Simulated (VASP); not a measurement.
I: single point with LDA

I:

```
I
1.0
    -2.32497    2.32497    1.23419
     2.32497   -2.32497    1.23419
     2.32497    2.32497   -1.23419
I
2
Cartesian
  0.0000 -1.1625 -0.3085
  0.0000 1.1625 0.3085
```

```
Program                : VASP 6.6.1
Task                   : single point
Functional             : LDA
Potentials or basis    : VASP PAW LDA potentials, release 64 (I)
Cutoff                 : 500 eV
k mesh                 : 17 × 17 × 17
Occupations            : fermi-dirac, width 0.05 eV
Spin                   : no spin polarisation
Dipole correction      : no
Further INCAR settings : ALGO = Normal; EDIFF = 1e-06; NBANDS = 14
```

| Item | Value |
| --- | --- |
| Pressure | 292.0 GPa |
| Band gap on the k mesh | zero (bands 7 and 8 overlap by 10.70 eV) |

Stress tensor (GPa, compression positive):
```
291.96   0.00   0.00
  0.00 291.96   0.00
  0.00   0.00 292.21
```

Levels at points of the mesh, in eV from the Fermi level:
```csv
k point,band 3,band 4,band 5,band 6,band 7,band 8,band 9,band 10,band 11,band 12
"(0.00, 0.00, 0.00)",-11.97,-11.97,-3.86,1.38,1.38,3.37,4.01,6.21,7.08,8.72
```

Wall time 3.9 min on 1 thread of Intel(R) Xeon(R) Processor (Emerald Rapids) (shared host), peak memory 0.24 GiB.

Caveat: the cell stands under pressure; spin-orbit coupling is left out, which moves the levels of the heavy elements.
